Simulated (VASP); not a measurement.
# SiB2 (Pn-3m) in VASP: relaxation of cell and atoms with PBE

Aim: the relaxation of cell and atoms of SiB2 with PBE.

All numbers are computed with VASP 6.6.1; they aren't measurements. Logs are shortened: lines on timing, memory, paths and dates and some standing lists are left out, and cuts for length are marked.

## 1. The cell of the first run

It takes space group Pn-3m (No. 224, cubic). Conventional cell: a = 3.915 Å, b = 3.915 Å, c = 3.915 Å, α = 90.00°, β = 90.00°, γ = 90.00°. Si (site symmetry -43m) has 4 B at 1.70 Å within 2.3 Å. B (site symmetry -3m) has 2 Si at 1.70 Å within 2.3 Å.

The cell was generated, and may not be a known phase.

## 2. Relaxation of cell and atoms, PBE

The input, INCAR:

```
SYSTEM = SiB2
PREC = Accurate
ENCUT = 500
EDIFF = 1E-7
ISMEAR = 0
SIGMA = 0.2
LREAL = .False.
LASPH = .True.
NELM = 120
ALGO = Normal
ISIF = 3
LWAVE = .False.
LCHARG = .False.
GGA = PE
IBRION = 2
NSW = 36
EDIFFG = -0.08
GGA_COMPAT = .False.
NELMIN = 4
```

The input, KPOINTS:

```
Automatic mesh
0
Gamma
  4 4 4
  0 0 0
```

The input, POSCAR:

```
SiB2
1.0
    3.9153180000      0.0000000000      0.0000000000
    0.0000000000      3.9153180000      0.0000000000
    0.0000000000      0.0000000000      3.9153180000
Si B
2 4
Direct
    0.0000000000      0.0000000000      0.0000000000
    0.5000000000      0.5000000000      0.5000000000
    0.2500000000      0.2500000000      0.2500000000
    0.7500000000      0.7500000000      0.2500000000
    0.7500000000      0.2500000000      0.7500000000
    0.2500000000      0.7500000000      0.7500000000
```

Potentials or basis: VASP PAW PBE potentials, release 64 (Si, B).

On the command line:

```sh
> cat potpaw_PBE.64/Si/POTCAR potpaw_PBE.64/B/POTCAR > POTCAR
> mpirun -np 1 vasp_std > vasp.out
```

OUTCAR:

```text
SYSTEM = SiB2
   PREC = Accurate
   ENCUT = 500
   EDIFF = 1E-7
   ISMEAR = 0
   LREAL = .False.
   LASPH = .True.
   NELM = 120
   ISIF = 3
   GGA = PE
   IBRION = 2
   NSW = 36
   EDIFFG = -0.08
   NELMIN = 4

 ion  position               nearest neighbor table
   1  0.000  0.000  0.000-   3 1.70   4 1.70   5 1.70   6 1.70
   2  0.500  0.500  0.500-   3 1.70   4 1.70   5 1.70   6 1.70
   3  0.250  0.250  0.250-   1 1.70   2 1.70
   4  0.750  0.750  0.250-   1 1.70   2 1.70
   5  0.750  0.250  0.750-   1 1.70   2 1.70
   6  0.250  0.750  0.750-   1 1.70   2 1.70

  LATTYP: Found a simple cubic cell.
 ALAT       =     3.9153180000

  Lattice vectors:

 A1 = (   3.9153180000,   0.0000000000,   0.0000000000)
 A2 = (   0.0000000000,   3.9153180000,   0.0000000000)
 A3 = (   0.0000000000,   0.0000000000,   3.9153180000)

Analysis of symmetry for initial positions (statically):
=====================================================================
 Subroutine PRICEL returns:
 Original cell was already a primitive cell.

 Routine SETGRP: Setting up the symmetry group for a
 simple cubic supercell.

 Subroutine GETGRP returns: Found 48 space group operations
 (whereof 24 operations were pure point group operations)
 out of a pool of 48 trial point group operations.

The static configuration has the point symmetry T_d .
 The point group associated with its full space group is O_h .

Analysis of symmetry for dynamics (positions and initial velocities):
=====================================================================
 Subroutine PRICEL returns:
 Original cell was already a primitive cell.

 Routine SETGRP: Setting up the symmetry group for a
 simple cubic supercell.

 Subroutine GETGRP returns: Found 48 space group operations
 (whereof 24 operations were pure point group operations)
 out of a pool of 48 trial point group operations.

The dynamic configuration has the point symmetry T_d .
 The point group associated with its full space group is O_h .

 Subroutine INISYM returns: Found 48 space group operations
 (whereof 24 operations are pure point group operations),
 and found     1 'primitive' translations

----------------------------------------------------------------------------------------

                                     Primitive cell

  volume of cell :      60.0207

  direct lattice vectors                    reciprocal lattice vectors
     3.915318000  0.000000000  0.000000000     0.255407096  0.000000000  0.000000000
     0.000000000  3.915318000  0.000000000     0.000000000  0.255407096  0.000000000
     0.000000000  0.000000000  3.915318000     0.000000000  0.000000000  0.255407096

  length of vectors
     3.915318000  3.915318000  3.915318000     0.255407096  0.255407096  0.255407096
[... 50 lines left out ...]
  0.500000  0.250000  0.000000     12.000000
  0.500000  0.500000  0.000000      3.000000
  0.250000  0.250000  0.250000      8.000000
  0.500000  0.250000  0.250000     12.000000
  0.500000  0.500000  0.250000      6.000000
  0.500000  0.500000  0.500000      1.000000
   k-points           NKPTS =     10   k-points in BZ     NKDIM =     10   number of bands    NBANDS=     14
   number of dos      NEDOS =    301   number of ions     NIONS =      6
   total plane-waves  NPLWV =  27000
   dimension x,y,z NGX =    30 NGY =   30 NGZ =   30
   dimension x,y,z NGXF=    60 NGYF=   60 NGZF=   60
   ions per type =               2   4
   NGX,Y,Z   is equivalent  to a cutoff of  12.74, 12.74, 12.74 a.u.
   NGXF,Y,Z  is equivalent  to a cutoff of  25.48, 25.48, 25.48 a.u.
 SYSTEM =  SiB2
   PREC   = accura    normal or accurate (medium, high low for compatibility)
   ISTART =      0    job   : 0-new  1-cont  2-samecut
   ICHARG =      2    charge: 1-file 2-atom 10-const
   ISPIN  =      1    spin polarized calculation?
   LNONCOLLINEAR =      F non collinear calculations
   LSORBIT =      F    spin-orbit coupling
   LASPH  =      T    aspherical Exc in radial PAW
   ENCUT  =  500.0 eV  36.75 Ry    6.06 a.u.   7.14  7.14  7.14*2*pi/ulx,y,z
   NELM   =    120;   NELMIN=  4; NELMDL= -5     # of ELM steps
   EDIFF  = 0.1E-06   stopping-criterion for ELM
   LREAL  =      F    real-space projection
   EDIFFG = -.8E-01   stopping-criterion for IOM
   NSW    =     36    number of steps for IOM
   IBRION =      2    ionic relax: 0-MD 1-quasi-New 2-CG
   NFREE  =      1    steps in history (QN), initial steepest desc. (CG)
   ISIF   =      3    stress and relaxation
   ISYM   =      2    0-nonsym 1-usesym 2-fastsym
   POTIM  = 0.5000    time-step for ionic-motion
   TEBEG  =    0.0;   TEEND  =   0.0 temperature during run
   PSTRESS=    0.0 pullay stress
   NELECT =      20.0000    total number of electrons
   NUPDOWN=      -1.0000    fix difference up-down
   EMIN   =  10.00;   EMAX   =-10.00  energy-range for DOS
   EFERMI =   0.00;   METHOD = LEGACY
   ISMEAR =     0;   SIGMA  =   0.20  broadening in eV -4-tet -1-fermi 0-gaus
   EFERMI_NEDOS =   21; number of points for ismear=-14 and -15
   IALGO  =     38    algorithm
   IMIX   =      4    mixing-type and parameters
     AMIX     =   0.40;   BMIX     =  1.00
     AMIX_MAG =   1.60;   BMIX_MAG =  1.00
  volume/ion in A,a.u.               =      10.00        67.51
  Fermi-wavevector in a.u.,A,eV,Ry     =   1.134970  2.144783 17.526445  1.288157
  Thomas-Fermi vector in A             =   2.271675
   LORBIT       =      0    0 simple, 1 ext, 2 COOP (PROOUT), +10 PAW based schemes
   GGA     = PE    functional components
   LHFCALC =     F    Hartree Fock is set to
   AEXX    =    0.0000 exact exchange contribution
   IVDW    =     0    specifies the selected vdW correction
   LEPSILON=     F    determine dielectric tensor
   LRPA    =     F    only Hartree local field effects (RPA)
 conjugate gradient relaxation of ions
 non-spin polarized calculation
 Gauss-broadening in eV      SIGMA  =   0.20
  energy-cutoff  :      500.00
  volume of cell :       60.02
 maximum number of plane-waves:      1568
 NGX is ok and might be reduce to    30

--------------------------------------- Ionic step        1  -------------------------------------------

 number of electron      20.0000000 magnetization

 Free energy of the ion-electron system (eV)
  ---------------------------------------------------
  ext. energy  EPLUGINS =         0.00000000
  ---------------------------------------------------
  free energy    TOTEN  =       -22.28007087 eV

  energy without entropy =      -22.23381647  energy(sigma->0) =      -22.25694367

 E-fermi :   6.8847     XC(G=0): -11.0771

 val. band max:        6.7317539014   @ k =   0.2500   0.2500   0.0000
 cond. band min:       6.9992586922   @ k =   0.5000   0.2500   0.2500
 fundamental gap:      0.2675047908
 Fermi energy:         6.8846654585
[... 424 lines left out ...]
--------------------------------------- Ionic step        3  -------------------------------------------

 number of electron      19.9999995 magnetization

 Free energy of the ion-electron system (eV)
  ---------------------------------------------------
  ext. energy  EPLUGINS =         0.00000000
  ---------------------------------------------------
  free energy    TOTEN  =       -28.40674593 eV

  energy without entropy =      -28.31628412  energy(sigma->0) =      -28.36151502

 E-fermi :   3.4583     XC(G=0):  -9.4561

 val. band max:        3.1591878858   @ k =   0.5000   0.2500   0.0000
 cond. band min:       3.4771565682   @ k =   0.5000   0.2500   0.2500
 fundamental gap:      0.3179686824
 Fermi energy:         3.4582742628
[... 201 lines left out ...]
  FREE ENERGIE OF THE ION-ELECTRON SYSTEM (eV)
  ---------------------------------------------------
  free  energy   TOTEN  =       -28.4067459324 eV

  energy  without entropy=      -28.3162841156  energy(sigma->0) =      -28.36151502

 reached required accuracy - stopping structural energy minimisation
```

OSZICAR:

```text
N       E                     dE             d eps       ncg     rms          rms(c)
DAV:   1     0.521153317244E+02    0.52115E+02   -0.87405E+03   280   0.118E+03
DAV:   2    -0.218367320469E+02   -0.73952E+02   -0.71672E+02   394   0.190E+02
DAV:   3    -0.250536419181E+02   -0.32169E+01   -0.31573E+01   388   0.392E+01
[... 31 lines left out ...]
DAV:   6    -0.284067548226E+02    0.95956E-04   -0.16759E-04   342   0.862E-02    0.562E-02
DAV:   7    -0.284067472639E+02    0.75587E-05   -0.13949E-05   340   0.214E-02    0.127E-02
DAV:   8    -0.284067455383E+02    0.17255E-05   -0.15435E-06   312   0.799E-03    0.478E-03
DAV:   9    -0.284067458887E+02   -0.35041E-06   -0.94736E-08   164   0.254E-03    0.114E-03
DAV:  10    -0.284067459324E+02   -0.43674E-07   -0.18995E-08   158   0.933E-04
   3 F= -.28406746E+02 E0= -.28361515E+02  d E =-.612668E+01
```

It took 27 s on 1 thread of Intel Xeon 8481C, shared host; peak memory 0.16 GiB.

What came out:

```yaml
Free_energy: -28.4067 eV
Relaxed_volume: 15.11 Å³/atom
Relaxed_cell: a = 4.492 Å, b = 4.492 Å, c = 4.492 Å, α = 90.00°, β = 90.00°, γ = 90.00°
Space_group_after_relaxing_to_0.1_Å: Pn-3m (No. 224)
Energy_gained_by_relaxing: 1021.1 meV/atom
Ionic_steps: 3
Pressure_after_relaxing: -0.4 GPa
Band_gap_on_the_k_mesh: zero (bands 10 and 11 overlap by 1.06 eV)
```

Step by step:
```csv
step,energy change (eV),largest force (eV/Å),pressure (GPa),volume (Å³)
1,0.0000,0.0000,88.70,60.02
2,-3.9235,0.0000,-17.19,122.12
3,-6.1267,0.0000,-0.42,90.66
```

Final structure:
```cif
data_structure
_symmetry_space_group_name_H-M 'P 1'
_symmetry_Int_Tables_number 1
_cell_length_a 4.4924
_cell_length_b 4.4924
_cell_length_c 4.4924
_cell_angle_alpha 90.000
_cell_angle_beta 90.000
_cell_angle_gamma 90.000
_cell_volume 90.66
loop_
_atom_site_label
_atom_site_type_symbol
_atom_site_fract_x
_atom_site_fract_y
_atom_site_fract_z
_atom_site_occupancy
Si1 Si 0.00000 0.00000 0.00000 1
Si2 Si 0.50000 0.50000 0.50000 1
B1 B 0.25000 0.25000 0.25000 1
B2 B 0.75000 0.75000 0.25000 1
B3 B 0.75000 0.25000 0.75000 1
B4 B 0.25000 0.75000 0.75000 1
```

Caveat: the k points lie up to 0.35 Å⁻¹ apart in the final cell, too coarse for converged energies and pressures of a metal; the volume moved by over 15 % at a fixed basis, so the end points are rough.

The gap in the log of VASP goes by the Fermi energy; the results here count the filled bands.